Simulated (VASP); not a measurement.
# CuO (P-6m2) in VASP: further runs

CuO is run at these levels: PBE+U; tasks: single point.

All numbers are computed with VASP 6.6.1; they aren't measurements. Logs are shortened: lines on timing, memory, paths and dates and some standing lists are left out, and cuts for length are marked.

**1. The cell of the first run**

The structure is hexagonal, space group P-6m2 (No. 187). The conventional cell has a = 2.836 Å, b = 2.836 Å, c = 2.768 Å, α = 90.00°, β = 90.00°, γ = 120.00°. Cu (site symmetry -6m2) has 6 O at 2.14 Å and 8 Cu at 2.77 to 2.84 Å within 2.9 Å. O (site symmetry -6m2) has 6 Cu at 2.14 Å and 8 O at 2.77 to 2.84 Å within 2.9 Å.

**2. Single point, PBE+U, collinear spin, ferromagnetic start**

INCAR

```
PREC     = Accurate       # precision mode
ENCUT    = 820            # plane-wave cutoff, eV
EDIFF    = 1E-6           # SCF threshold, eV
ISMEAR   = 0              # smearing method
SIGMA    = 0.05           # smearing width, eV
LREAL    = F              # projectors in reciprocal space
LASPH    = T              # aspherical terms in the spheres
NELM     = 200            # most SCF steps
ALGO     = Normal         # electronic algorithm
ISIF     = 2              # what is computed and relaxed
LWAVE    = F              # write WAVECAR
LCHARG   = T              # write CHGCAR
ISPIN    = 2              # spin polarisation
MAGMOM   = -0.45 -0.66    # initial moments
LORBIT   = 11             # projections on sites
LMAXMIX  = 4              # l up to which the mixer works
LDAU     = T              # DFT+U
LDAUTYPE = 2            
LDAUL    = 2 -1           # shell
LDAUU    = 6 0            # U, eV
LDAUJ    = 0 0          
LDAUPRINT= 1            
GGA      = PE             # functional
LELF     = T              # ELF
LVHAR    = T            
NBANDS   = 24             # bands
GGA_COMPAT= F
```

KPOINTS

```
Automatic mesh
0
Gamma
  8 8 7
```

POSCAR

```
CuO
1.0
    2.8363251100      0.0000000000      0.0000000000
   -1.4181625500      2.4563296000      0.0000000000
    0.0000000000      0.0000000000      2.7681127800
Cu O
1 1
Direct
    0.0000000000      0.0000000000      0.0000000000
    0.6666666667      0.3333333333      0.5000000000
```

Potentials or basis: VASP PAW PBE potentials, release 64 (Cu_sv_GW, O).

The run is started by

```console
> cat potpaw_PBE.64/Cu_sv_GW/POTCAR potpaw_PBE.64/O/POTCAR > POTCAR
> mpirun -np 1 vasp_std > vasp.out
```

OUTCAR:

```text
PREC = Accurate
   ENCUT = 820
   EDIFF = 1E-6
   ISMEAR = 0
   LREAL = F
   LASPH = T
   NELM = 200
   ISIF = 2
   ISPIN = 2
   LORBIT = 11
   GGA = PE

 ion  position               nearest neighbor table
   1  0.000  0.000  0.000-   2 2.14   2 2.14   2 2.14   2 2.14   2 2.14   2 2.14
   2  0.667  0.333  0.500-   1 2.14   1 2.14   1 2.14   1 2.14   1 2.14   1 2.14

  LATTYP: Found a hexagonal cell.
 ALAT       =     2.8363251100
 C/A-ratio  =     0.9759504544

  Lattice vectors:

 A1 = (   2.8363251100,   0.0000000000,   0.0000000000)
 A2 = (  -1.4181625500,   2.4563296000,   0.0000000000)
 A3 = (   0.0000000000,   0.0000000000,   2.7681127800)

Analysis of symmetry for initial positions (statically):
=====================================================================
 Subroutine PRICEL returns:
 Original cell was already a primitive cell.

 Routine SETGRP: Setting up the symmetry group for a
 hexagonal supercell.

 Subroutine GETGRP returns: Found 12 space group operations
 (whereof 12 operations were pure point group operations)
 out of a pool of 24 trial point group operations.

The static configuration has the point symmetry D_3h.

Analysis of symmetry for dynamics (positions and initial velocities):
=====================================================================
 Subroutine PRICEL returns:
 Original cell was already a primitive cell.

 Routine SETGRP: Setting up the symmetry group for a
 hexagonal supercell.

 Subroutine GETGRP returns: Found 12 space group operations
 (whereof 12 operations were pure point group operations)
 out of a pool of 24 trial point group operations.

The dynamic configuration has the point symmetry D_3h.

Analysis of structural, dynamic, and magnetic symmetry:
=====================================================================
 Subroutine PRICEL returns:
 Original cell was already a primitive cell.

 Routine SETGRP: Setting up the symmetry group for a
 hexagonal supercell.

 Subroutine GETGRP returns: Found 12 space group operations
 (whereof 12 operations were pure point group operations)
 out of a pool of 24 trial point group operations.

The overall configuration has the point symmetry D_3h.

 Subroutine INISYM returns: Found 12 space group operations
 (whereof 12 operations are pure point group operations),
 and found     1 'primitive' translations

----------------------------------------------------------------------------------------

                                     Primitive cell

  volume of cell :      19.2853

  direct lattice vectors                    reciprocal lattice vectors
     2.836325110  0.000000000  0.000000000     0.352568892  0.203555744  0.000000000
    -1.418162550  2.456329600  0.000000000     0.000000000  0.407111489  0.000000000
     0.000000000  0.000000000  2.768112780     0.000000000  0.000000000  0.361256957

  length of vectors
     2.836325110  2.836325109  2.768112780     0.407111488  0.407111489  0.361256957

  position of ions in fractional coordinates (direct lattice)
     0.000000000  0.000000000  0.000000000
     0.666666667  0.333333333  0.500000000

  ion indices of the primitive-cell ions
   primitive index   ion index
                 1           1
                 2           2

----------------------------------------------------------------------------------------

 KPOINTS: Automatic mesh

Automatic generation of k-mesh.
 Grid dimensions read from file:
 generate k-points for:    8    8    7

 Generating k-lattice:

  Cartesian coordinates                     Fractional coordinates (reciprocal lattice)
     0.044071111  0.025444468  0.000000000     0.125000000  0.000000000  0.000000000
     0.000000000  0.050888936  0.000000000     0.000000000  0.125000000  0.000000000
     0.000000000  0.000000000  0.051608137     0.000000000  0.000000000  0.142857143

  Length of vectors
     0.050888936  0.050888936  0.051608137

  Shift w.r.t. Gamma in fractional coordinates (k-lattice)
     0.000000000  0.000000000  0.000000000

 Subroutine IBZKPT returns following result:
 ===========================================

 Found     40 irreducible k-points:

 Following reciprocal coordinates:
            Coordinates               Weight
  0.000000  0.000000  0.000000      1.000000
  0.125000 -0.000000  0.000000      6.000000
  0.250000 -0.000000  0.000000      6.000000
  0.375000 -0.000000  0.000000      6.000000
  0.500000 -0.000000  0.000000      3.000000
  0.125000  0.125000  0.000000      6.000000
[... 16 lines left out ...]
  0.250000 -0.000000  0.285714     12.000000
  0.375000 -0.000000  0.285714     12.000000
 [... further k-points ...]
   k-points           NKPTS =     40   k-points in BZ     NKDIM =     40   number of bands    NBANDS=     24
   number of dos      NEDOS =    301   number of ions     NIONS =      2
   total plane-waves  NPLWV =  21952
   dimension x,y,z NGX =    28 NGY =   28 NGZ =   28
   dimension x,y,z NGXF=    56 NGYF=   56 NGZF=   56
   ions per type =               1   1
   NGX,Y,Z   is equivalent  to a cutoff of  16.41, 16.41, 16.82 a.u.
   NGXF,Y,Z  is equivalent  to a cutoff of  32.82, 32.82, 33.63 a.u.
 SYSTEM =  unknown system
   PREC   = accura    normal or accurate (medium, high low for compatibility)
   ISTART =      0    job   : 0-new  1-cont  2-samecut
   ICHARG =      2    charge: 1-file 2-atom 10-const
   ISPIN  =      2    spin polarized calculation?
   LNONCOLLINEAR =      F non collinear calculations
   LSORBIT =      F    spin-orbit coupling
   LASPH  =      T    aspherical Exc in radial PAW
   ENCUT  =  820.0 eV  60.27 Ry    7.76 a.u.   6.62  6.62  6.46*2*pi/ulx,y,z
   NELM   =    200;   NELMIN=  2; NELMDL= -5     # of ELM steps
   EDIFF  = 0.1E-05   stopping-criterion for ELM
   LREAL  =      F    real-space projection
   EDIFFG = 0.1E-04   stopping-criterion for IOM
   NSW    =      0    number of steps for IOM
   IBRION =     -1    ionic relax: 0-MD 1-quasi-New 2-CG
   NFREE  =      0    steps in history (QN), initial steepest desc. (CG)
   ISIF   =      2    stress and relaxation
   ISYM   =      2    0-nonsym 1-usesym 2-fastsym
   POTIM  = 0.5000    time-step for ionic-motion
   TEBEG  =    0.0;   TEEND  =   0.0 temperature during run
   PSTRESS=    0.0 pullay stress
   NELECT =      25.0000    total number of electrons
   NUPDOWN=      -1.0000    fix difference up-down
   EMIN   =  10.00;   EMAX   =-10.00  energy-range for DOS
   EFERMI =   0.00;   METHOD = LEGACY
   ISMEAR =     0;   SIGMA  =   0.05  broadening in eV -4-tet -1-fermi 0-gaus
   EFERMI_NEDOS =   21; number of points for ismear=-14 and -15
   IALGO  =     38    algorithm
   IMIX   =      4    mixing-type and parameters
     AMIX     =   0.40;   BMIX     =  1.00
     AMIX_MAG =   1.60;   BMIX_MAG =  1.00
  volume/ion in A,a.u.               =       9.64        65.07
  Fermi-wavevector in a.u.,A,eV,Ry     =   1.785032  3.373221 43.352781  3.186339
  Thomas-Fermi vector in A             =   2.848898
   LORBIT       =     11    0 simple, 1 ext, 2 COOP (PROOUT), +10 PAW based schemes
 LDA+U is selected, type is set to LDAUTYPE =  2
   angular momentum for each species LDAUL =     2   -1
   U (eV)           for each species LDAUU =   6.0  0.0
   J (eV)           for each species LDAUJ =   0.0  0.0
   GGA     = PE    functional components
   LHFCALC =     F    Hartree Fock is set to
   AEXX    =    0.0000 exact exchange contribution
   IVDW    =     0    specifies the selected vdW correction
   LEPSILON=     F    determine dielectric tensor
   LRPA    =     F    only Hartree local field effects (RPA)
 spin polarized calculation
 Gauss-broadening in eV      SIGMA  =   0.05
  energy-cutoff  :      820.00
  volume of cell :       19.29
 maximum number of plane-waves:      1057
 NGX is ok and might be reduce to    28

atom =   1  type =  1  l = 2

 onsite density matrix

spin component  1

  0.9251 -0.0000 -0.0000  0.0000  0.0000
 -0.0000  0.7290 -0.0000  0.0000  0.0000
 -0.0000 -0.0000  0.9442 -0.0000  0.0000
  0.0000  0.0000 -0.0000  0.7290  0.0000
  0.0000  0.0000  0.0000  0.0000  0.9251

spin component  2

  0.9477  0.0000 -0.0000 -0.0000  0.0000
  0.0000  0.9689  0.0000  0.0000 -0.0000
 -0.0000  0.0000  0.9467  0.0000  0.0000
 -0.0000  0.0000  0.0000  0.9689 -0.0000
  0.0000 -0.0000  0.0000 -0.0000  0.9477

 occupancies and eigenvectors

  o =  0.7290  v =  0.0000  0.6081 -0.0000 -0.7938  0.0000  0.0000  0.0000  0.0000  0.0000  0.0000      0.0000  0.0000  0.0000  0.0000  0.0000  0.0000  0.0000  0.0000  0.0000  0.0000
  o =  0.7290  v =  0.0000  0.7938 -0.0000  0.6081  0.0000  0.0000  0.0000  0.0000  0.0000  0.0000      0.0000  0.0000  0.0000  0.0000  0.0000  0.0000  0.0000  0.0000  0.0000  0.0000
  o =  0.9251  v =  0.9949  0.0000  0.0000 -0.0000 -0.1012  0.0000  0.0000  0.0000  0.0000  0.0000      0.0000  0.0000  0.0000  0.0000  0.0000  0.0000  0.0000  0.0000  0.0000  0.0000
  o =  0.9251  v = -0.1012  0.0000  0.0000 -0.0000 -0.9949  0.0000  0.0000  0.0000  0.0000  0.0000      0.0000  0.0000  0.0000  0.0000  0.0000  0.0000  0.0000  0.0000  0.0000  0.0000
  o =  0.9442  v = -0.0000  0.0000  1.0000 -0.0000  0.0000  0.0000  0.0000  0.0000  0.0000  0.0000      0.0000  0.0000  0.0000  0.0000  0.0000  0.0000  0.0000  0.0000  0.0000  0.0000
  o =  0.9467  v =  0.0000  0.0000  0.0000  0.0000  0.0000 -0.0000  0.0000 -1.0000  0.0000  0.0000      0.0000  0.0000  0.0000  0.0000  0.0000  0.0000  0.0000  0.0000  0.0000  0.0000
  o =  0.9477  v =  0.0000  0.0000  0.0000  0.0000  0.0000  0.2693 -0.0000 -0.0000  0.0000  0.9631      0.0000  0.0000  0.0000  0.0000  0.0000  0.0000  0.0000  0.0000  0.0000  0.0000
  o =  0.9477  v =  0.0000  0.0000  0.0000  0.0000  0.0000  0.9631  0.0000 -0.0000  0.0000 -0.2693      0.0000  0.0000  0.0000  0.0000  0.0000  0.0000  0.0000  0.0000  0.0000  0.0000
  o =  0.9689  v =  0.0000  0.0000  0.0000  0.0000  0.0000 -0.0000 -0.6081 -0.0000  0.7938 -0.0000      0.0000  0.0000  0.0000  0.0000  0.0000  0.0000  0.0000  0.0000  0.0000  0.0000
  o =  0.9689  v =  0.0000  0.0000  0.0000  0.0000  0.0000  0.0000  0.7938  0.0000  0.6081  0.0000      0.0000  0.0000  0.0000  0.0000  0.0000  0.0000  0.0000  0.0000  0.0000  0.0000

 number of electron      25.0000004 magnetization      -1.0000104

 Free energy of the ion-electron system (eV)
  ---------------------------------------------------
  ext. energy  EPLUGINS =         0.00000000
  ---------------------------------------------------
  free energy    TOTEN  =        -6.64547039 eV

  energy without entropy =       -6.64472238  energy(sigma->0) =       -6.64509638

 E-fermi :   5.2877     XC(G=0): -12.6603

 val. band max:        5.2868244495   @ k =   0.1250   0.1250   0.0000
 cond. band min:       5.3342719969   @ k =   0.1250   0.1250   0.1429
 fundamental gap:      0.0474475474
 Fermi energy:         5.2876727121

 spin component 1

 k-point     1 :       0.0000    0.0000    0.0000
  band No.  band energies     occupation
      1    -104.8921      1.00000
      2     -62.3744      1.00000
      3     -62.2861      1.00000
      4     -62.2861      1.00000
      5     -13.2015      1.00000
      6       1.1558      1.00000
[... 637 lines left out ...]
     23      39.5659      0.00000
     24      41.3108      0.00000

 [... further k-points ...]

 spin component 2

 k-point     1 :       0.0000    0.0000    0.0000
  band No.  band energies     occupation
      1    -105.5658      1.00000
      2     -63.1870      1.00000
      3     -62.8587      1.00000
      4     -62.8587      1.00000
      5     -13.9160      1.00000
      6       0.8274      1.00000
[... 637 lines left out ...]
     23      39.2787      0.00000
     24      41.2269      0.00000

 [... further k-points ...]
[... 5 lines left out ...]
  --------------------------------------------------------------------------------------
  -------------------------------------------------------------------------------------
  Total        0.3021223      0.3021223     -0.9587232      0.0000000      0.0000000      0.0000000
  in kB       25.0996096     25.0996097    -79.6484593      0.0000001      0.0000000      0.0000000
  external PRESSURE =      -9.8164133 kB  Pullay stress =       0.0000000 kB

 VOLUME and BASIS-vectors are now :
 -----------------------------------------------------------------------------
  energy-cutoff  :      820.00
  volume of cell :       19.29
      direct lattice vectors                 reciprocal lattice vectors
     2.836325110  0.000000000  0.000000000     0.352568892  0.203555744  0.000000000
    -1.418162550  2.456329600  0.000000000     0.000000000  0.407111489  0.000000000
     0.000000000  0.000000000  2.768112780     0.000000000  0.000000000  0.361256957

 POSITION                                       TOTAL-FORCE (eV/Angst)
 -----------------------------------------------------------------------------------
      0.00000      0.00000      0.00000        -0.000000      0.000000      0.000000
      1.41816      0.81878      1.38406         0.000000     -0.000000      0.000000
 -----------------------------------------------------------------------------------
    total drift:                               -0.000000      0.000000      0.000000

  FREE ENERGIE OF THE ION-ELECTRON SYSTEM (eV)
  ---------------------------------------------------
  free  energy   TOTEN  =        -6.6454703945 eV

  energy  without entropy=       -6.6447223751  energy(sigma->0) =       -6.64509638

 total charge

# of ion       s       p       d       f       tot
--------------------------------------------------
    1        2.180   6.287   9.005   0.008  17.479
    2        1.579   3.320   0.000   0.000   4.898
--------------------------------------------------
tot          3.759   9.606   9.005   0.008  22.378

 magnetization (x)

# of ion       s       p       d       f       tot
--------------------------------------------------
    1        0.008   0.005  -0.527  -0.001  -0.515
    2       -0.006  -0.458   0.000   0.000  -0.464
--------------------------------------------------
tot          0.002  -0.452  -0.527  -0.001  -0.978
```

It took 2.3 min on 1 thread of AMD EPYC 7R43 (Zen 3), shared host; peak memory 0.19 GiB.

What came out:

```
Free energy                                           : -6.6455 eV
Pressure                                              : -1.0 GPa
Band gap on the k mesh                                : zero (filled and empty bands overlap)
Net moment                                            : -1.00 μB per cell
Site moments                                          : Cu -0.52; O -0.46 μB
Valence electrons inside the program's atomic spheres : Cu 17.48; O 4.90
```

Stress tensor (GPa, compression positive):
```
 2.51  0.00  0.00
 0.00  2.51  0.00
 0.00  0.00 -7.96
```

Levels at points of the mesh, in eV from the Fermi level:
Spin up:
```
           k point  band 8  band 9  band 10  band 11  band 12  band 13  band 14  band 15  band 16  band 17
(0.00, 0.00, 0.00)   -3.90   -1.86    -1.22    -1.22     0.12     0.12     1.69    15.34    17.20    17.20
(0.50, 0.00, 0.00)   -3.39   -2.69    -2.00    -1.49    -1.34     0.99     6.53     9.54    15.56    17.87
```
Spin down:
| k point | band 10 | band 11 | band 12 | band 13 | band 14 | band 15 | band 16 | band 17 |
| --- | --- | --- | --- | --- | --- | --- | --- | --- |
| (0.00, 0.00, 0.00) | -3.50 | -2.61 | -0.72 | -0.72 | 1.47 | 15.28 | 17.14 | 17.14 |
| (0.50, 0.00, 0.00) | -3.32 | -2.50 | -2.19 | -0.49 | 6.43 | 9.07 | 15.48 | 17.67 |

Eigenvalues of the final occupation matrices:
```
    site  spin  trace               eigenvalues
site 1 d     1   4.25  0.73 0.73 0.93 0.93 0.94
site 1 d     2   4.78  0.95 0.95 0.95 0.97 0.97
```

Caveat: the stress differs along the axes, from -8 to 3 GPa; a cell with one magnetic atom can't hold antiferromagnetic order, which such compounds often take. The state reached can hang on the start; a lower one may exist.

[end of part 1 of 3]

The gap in the log of VASP goes by the Fermi energy; the results here count the filled bands.